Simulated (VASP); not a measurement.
# PbO2 (P4_2/nmc) in VASP: relaxation of cell and atoms with PBE

Aim: the relaxation of cell and atoms of PbO2 with PBE.

Program: VASP 6.6.1. These are calculated values, not measurements. Logs are shortened: lines on timing, memory, paths and dates and some standing lists are left out, and cuts for length are marked.

### 1 The cell of the first run

The structure is tetragonal, space group P4_2/nmc (No. 137). Conventional cell: a = 3.150 Å, b = 3.150 Å, c = 11.635 Å, α = 90.00°, β = 90.00°, γ = 90.00°. Within 2.7 Å of Pb (site symmetry -4m2) lie 4 O at 2.03 Å. O (site symmetry 2mm) has 2 Pb at 2.03 Å within 2.7 Å.

### 2 Relaxation of cell and atoms, PBE

File INCAR:

```
PREC     = Accurate       # precision mode
ENCUT    = 600            # plane-wave cutoff, eV
EDIFF    = 1E-6           # SCF threshold, eV
ISMEAR   = 0              # smearing method
SIGMA    = 0.1            # smearing width, eV
LREAL    = F              # projectors in reciprocal space
LASPH    = T              # aspherical terms in the spheres
NELM     = 100            # most SCF steps
ALGO     = Normal         # electronic algorithm
ISIF     = 3              # what is computed and relaxed
LWAVE    = F              # write WAVECAR
LCHARG   = F              # write CHGCAR
GGA      = PE             # functional
IBRION   = 2              # ionic algorithm
NSW      = 80             # ionic steps
EDIFFG   = -0.05          # ionic threshold
```

File KPOINTS:

```
Automatic mesh
0
Gamma
  6 6 2
```

File POSCAR:

```
PbO2
1.0
    3.1500088243      0.0000000000      0.0000000000
    0.0000000000      3.1500088243      0.0000000000
    0.0000000000      0.0000000000     11.6350338132
Pb O
2 4
Direct
    0.0000000000      0.0000000000      0.5000000000
    0.5000000000      0.5000000000      0.0000000000
    0.0000000000      0.5000000000      0.8903888694
    0.0000000000      0.5000000000      0.3903888694
    0.5000000000      0.0000000000      0.6096111306
    0.5000000000      0.0000000000      0.1096111306
```

Potentials or basis: VASP PAW PBE potentials, release 64 (Pb_d, O).

Run with:

```bash
$ cat potpaw_PBE.64/Pb_d/POTCAR potpaw_PBE.64/O/POTCAR > POTCAR
$ mpirun -np 1 vasp_std > vasp.out
```

OUTCAR:

```text
PREC = Accurate
   ENCUT = 600
   EDIFF = 1E-6
   ISMEAR = 0
   LREAL = F
   LASPH = T
   NELM = 100
   ISIF = 3
   GGA = PE
   IBRION = 2
   NSW = 80
   EDIFFG = -0.05

 ion  position               nearest neighbor table
   1  0.000  0.000  0.500-   4 2.03   5 2.03   4 2.03   5 2.03
   2  0.500  0.500  0.000-   3 2.03   6 2.03   6 2.03   3 2.03
   3  0.000  0.500  0.890-   2 2.03   2 2.03
   4  0.000  0.500  0.390-   1 2.03   1 2.03
   5  0.500  0.000  0.610-   1 2.03   1 2.03
   6  0.500  0.000  0.110-   2 2.03   2 2.03

  LATTYP: Found a simple tetragonal cell.
 ALAT       =     3.1500088243
 C/A-ratio  =     3.6936511807

  Lattice vectors:

 A1 = (   3.1500088243,   0.0000000000,   0.0000000000)
 A2 = (   0.0000000000,   3.1500088243,   0.0000000000)
 A3 = (   0.0000000000,   0.0000000000,  11.6350338132)

Analysis of symmetry for initial positions (statically):
=====================================================================
 Subroutine PRICEL returns:
 Original cell was already a primitive cell.

 Routine SETGRP: Setting up the symmetry group for a
 simple tetragonal supercell.

 Subroutine GETGRP returns: Found 16 space group operations
 (whereof  8 operations were pure point group operations)
 out of a pool of 16 trial point group operations.

The static configuration has the point symmetry D_2d.
 The point group associated with its full space group is D_4h.

Analysis of symmetry for dynamics (positions and initial velocities):
=====================================================================
 Subroutine PRICEL returns:
 Original cell was already a primitive cell.

 Routine SETGRP: Setting up the symmetry group for a
 simple tetragonal supercell.

 Subroutine GETGRP returns: Found 16 space group operations
 (whereof  8 operations were pure point group operations)
 out of a pool of 16 trial point group operations.

The dynamic configuration has the point symmetry D_2d.
 The point group associated with its full space group is D_4h.

 Subroutine INISYM returns: Found 16 space group operations
 (whereof  8 operations are pure point group operations),
 and found     1 'primitive' translations

----------------------------------------------------------------------------------------

                                     Primitive cell

  volume of cell :     115.4493

  direct lattice vectors                    reciprocal lattice vectors
     3.150008824  0.000000000  0.000000000     0.317459428  0.000000000  0.000000000
     0.000000000  3.150008824  0.000000000     0.000000000  0.317459428  0.000000000
     0.000000000  0.000000000 11.635033813     0.000000000  0.000000000  0.085947322

  length of vectors
     3.150008824  3.150008824 11.635033813     0.317459428  0.317459428  0.085947322

  position of ions in fractional coordinates (direct lattice)
     0.000000000  0.000000000  0.500000000
     0.500000000  0.500000000  0.000000000
     0.000000000  0.500000000  0.890388869
     0.000000000  0.500000000  0.390388869
     0.500000000  0.000000000  0.609611131
     0.500000000  0.000000000  0.109611131

  ion indices of the primitive-cell ions
   primitive index   ion index
                 1           1
                 2           2
                 3           3
                 4           4
                 5           5
                 6           6

----------------------------------------------------------------------------------------

 KPOINTS: Automatic mesh

Automatic generation of k-mesh.
 Grid dimensions read from file:
 generate k-points for:    6    6    2

 Generating k-lattice:

  Cartesian coordinates                     Fractional coordinates (reciprocal lattice)
     0.052909905  0.000000000  0.000000000     0.166666667  0.000000000  0.000000000
     0.000000000  0.052909905  0.000000000     0.000000000  0.166666667  0.000000000
     0.000000000  0.000000000  0.042973661     0.000000000  0.000000000  0.500000000

  Length of vectors
     0.052909905  0.052909905  0.042973661

  Shift w.r.t. Gamma in fractional coordinates (k-lattice)
     0.000000000  0.000000000  0.000000000

 Subroutine IBZKPT returns following result:
 ===========================================

 Found     20 irreducible k-points:

 Following reciprocal coordinates:
            Coordinates               Weight
  0.000000  0.000000  0.000000      1.000000
  0.166667  0.000000  0.000000      4.000000
  0.333333  0.000000  0.000000      4.000000
  0.500000  0.000000  0.000000      2.000000
  0.166667  0.166667  0.000000      4.000000
  0.333333  0.166667  0.000000      8.000000
[... 12 lines left out ...]
  0.500000  0.333333  0.500000      4.000000
  0.500000  0.500000  0.500000      1.000000
   k-points           NKPTS =     20   k-points in BZ     NKDIM =     20   number of bands    NBANDS=     31
   number of dos      NEDOS =    301   number of ions     NIONS =      6
   total plane-waves  NPLWV =  75264
   dimension x,y,z NGX =    28 NGY =   28 NGZ =   96
   dimension x,y,z NGXF=    56 NGYF=   56 NGZF=  192
   ions per type =               2   4
   NGX,Y,Z   is equivalent  to a cutoff of  14.78, 14.78, 13.72 a.u.
   NGXF,Y,Z  is equivalent  to a cutoff of  29.55, 29.55, 27.43 a.u.
 SYSTEM =  unknown system
   PREC   = accura    normal or accurate (medium, high low for compatibility)
   ISTART =      0    job   : 0-new  1-cont  2-samecut
   ICHARG =      2    charge: 1-file 2-atom 10-const
   ISPIN  =      1    spin polarized calculation?
   LNONCOLLINEAR =      F non collinear calculations
   LSORBIT =      F    spin-orbit coupling
   LASPH  =      T    aspherical Exc in radial PAW
   ENCUT  =  600.0 eV  44.10 Ry    6.64 a.u.   6.29  6.29 23.24*2*pi/ulx,y,z
   NELM   =    100;   NELMIN=  2; NELMDL= -5     # of ELM steps
   EDIFF  = 0.1E-05   stopping-criterion for ELM
   LREAL  =      F    real-space projection
   EDIFFG = -.5E-01   stopping-criterion for IOM
   NSW    =     80    number of steps for IOM
   IBRION =      2    ionic relax: 0-MD 1-quasi-New 2-CG
   NFREE  =      1    steps in history (QN), initial steepest desc. (CG)
   ISIF   =      3    stress and relaxation
   ISYM   =      2    0-nonsym 1-usesym 2-fastsym
   POTIM  = 0.5000    time-step for ionic-motion
   TEBEG  =    0.0;   TEEND  =   0.0 temperature during run
   PSTRESS=    0.0 pullay stress
   NELECT =      52.0000    total number of electrons
   NUPDOWN=      -1.0000    fix difference up-down
   EMIN   =  10.00;   EMAX   =-10.00  energy-range for DOS
   EFERMI =   0.00;   METHOD = LEGACY
   ISMEAR =     0;   SIGMA  =   0.10  broadening in eV -4-tet -1-fermi 0-gaus
   EFERMI_NEDOS =   21; number of points for ismear=-14 and -15
   IALGO  =     38    algorithm
   IMIX   =      4    mixing-type and parameters
     AMIX     =   0.40;   BMIX     =  1.00
     AMIX_MAG =   1.60;   BMIX_MAG =  1.00
  volume/ion in A,a.u.               =      19.24       129.85
  Fermi-wavevector in a.u.,A,eV,Ry     =   1.254909  2.371434 21.426407  1.574796
  Thomas-Fermi vector in A             =   2.388691
   LORBIT       =      0    0 simple, 1 ext, 2 COOP (PROOUT), +10 PAW based schemes
   GGA     = PE    functional components
   LHFCALC =     F    Hartree Fock is set to
   AEXX    =    0.0000 exact exchange contribution
   IVDW    =     0    specifies the selected vdW correction
   LEPSILON=     F    determine dielectric tensor
   LRPA    =     F    only Hartree local field effects (RPA)
 conjugate gradient relaxation of ions
 non-spin polarized calculation
 Gauss-broadening in eV      SIGMA  =   0.10
  energy-cutoff  :      600.00
  volume of cell :      115.45
 maximum number of plane-waves:      3876
 NGX is ok and might be reduce to    28
   NGX = 13   NGY = 13   NGZ = 47

--------------------------------------- Ionic step        1  -------------------------------------------

 number of electron      51.9999987 magnetization

 Free energy of the ion-electron system (eV)
  ---------------------------------------------------
  ext. energy  EPLUGINS =         0.00000000
  ---------------------------------------------------
  free energy    TOTEN  =       -28.36515060 eV

  energy without entropy =      -28.36515060  energy(sigma->0) =      -28.36515060

------------------------ aborting loop because EDIFF is reached ----------------------------------------

  FORCE on cell =-STRESS in cart. coord.  units (eV):
  Direction    XX          YY          ZZ          XY          YZ          ZX
  --------------------------------------------------------------------------------------
  -------------------------------------------------------------------------------------
  Total       14.7065654     14.7065654      5.1785436      0.0000000      0.0000000     -0.0000000
  in kB      204.0941938    204.0941938     71.8665889      0.0000000      0.0000000     -0.0000000
  external PRESSURE =     160.0183255 kB  Pullay stress =       0.0000000 kB
[... 2852 lines left out ...]
     30       8.1916      0.00000
     31      10.9795      0.00000

[... ionic steps 4 to 59 ...]

--------------------------------------- Ionic step       60  -------------------------------------------

 number of electron      51.9999989 magnetization

------------------------ aborting loop because EDIFF is reached ----------------------------------------

  FORCE on cell =-STRESS in cart. coord.  units (eV):
  Direction    XX          YY          ZZ          XY          YZ          ZX
  --------------------------------------------------------------------------------------
  -------------------------------------------------------------------------------------
  Total       -0.8991928     -0.8991928     -0.3653216      0.0000000     -0.0000000      0.0000000
  in kB      -17.2237791    -17.2237791     -6.9976301      0.0000000     -0.0000000      0.0000000
  external PRESSURE =     -13.8150627 kB  Pullay stress =       0.0000000 kB
[... 65 lines left out ...]
  energy  without entropy=      -31.4978592431  energy(sigma->0) =      -31.49931447

--------------------------------------- Ionic step       62  -------------------------------------------

 number of electron      51.9999993 magnetization

 Free energy of the ion-electron system (eV)
  ---------------------------------------------------
  ext. energy  EPLUGINS =         0.00000000
  ---------------------------------------------------
  free energy    TOTEN  =       -31.50478362 eV

  energy without entropy =      -31.50195403  energy(sigma->0) =      -31.50336882

 E-fermi :   4.6800     XC(G=0): -10.8933

 val. band max:        4.6499951572   @ k =   0.5000   0.5000   0.0000
 cond. band min:       5.2999874465   @ k =   0.1667   0.0000   0.0000
 fundamental gap:      0.6499922894
 Fermi energy:         4.6799805159

 k-point     1 :       0.0000    0.0000    0.0000
  band No.  band energies     occupation
      1     -13.3682      2.00000
      2     -12.8706      2.00000
      3     -12.7995      2.00000
      4     -11.7564      2.00000
      5     -10.6825      2.00000
      6     -10.6825      2.00000
[... 702 lines left out ...]
  FREE ENERGIE OF THE ION-ELECTRON SYSTEM (eV)
  ---------------------------------------------------
  free  energy   TOTEN  =       -31.5047836171 eV

  energy  without entropy=      -31.5019540270  energy(sigma->0) =      -31.50336882

 reached required accuracy - stopping structural energy minimisation
```

It took 29 min on 1 thread of Intel Xeon 6975P-C (Granite Rapids), shared host; peak memory 0.33 GiB.

What came out:

| Item | Value |
| --- | --- |
| Free energy | -31.5048 eV |
| Relaxed volume | 13.76 Å³/atom |
| Relaxed cell | a = 3.762 Å, b = 3.762 Å, c = 5.834 Å, α = 90.00°, β = 90.00°, γ = 90.00° |
| Space group after relaxing (to 0.1 Å) | P4_2/nmc (No. 137) |
| Pressure after relaxing | -0.2 GPa |
| Largest force after relaxing | 0.024 eV/Å |
| Band gap on the k mesh | zero (bands 26 and 27 overlap by 0.10 eV) |

Forces in eV/Å, atoms in the order of the input:
```
Pb   0.000  0.000  0.000
Pb   0.000  0.000  0.000
O    0.000  0.000  0.024
O    0.000  0.000  0.024
O    0.000  0.000 -0.024
O    0.000  0.000 -0.024
```

Final structure:
```
CELL_PARAMETERS angstrom
3.76164 0.00000 0.00000
0.00000 3.76164 0.00000
0.00000 0.00000 5.83367
ATOMIC_POSITIONS crystal
Pb 0.00000 0.00000 0.50000
Pb 0.50000 0.50000 0.00000
O 0.00000 0.50000 0.18357
O 0.00000 0.50000 0.68357
O 0.50000 0.00000 0.31643
O 0.50000 0.00000 0.81643
```

Caveat: the volume moved by over 15 % at a fixed basis, so the end points are rough; semilocal functionals underestimate gaps, so a narrow gap can read as zero; spin-orbit coupling is left out, which moves the levels of the heavy elements; the relaxation stopped at a loose force limit of 0.05 eV/Å, so its end isn't a converged minimum.
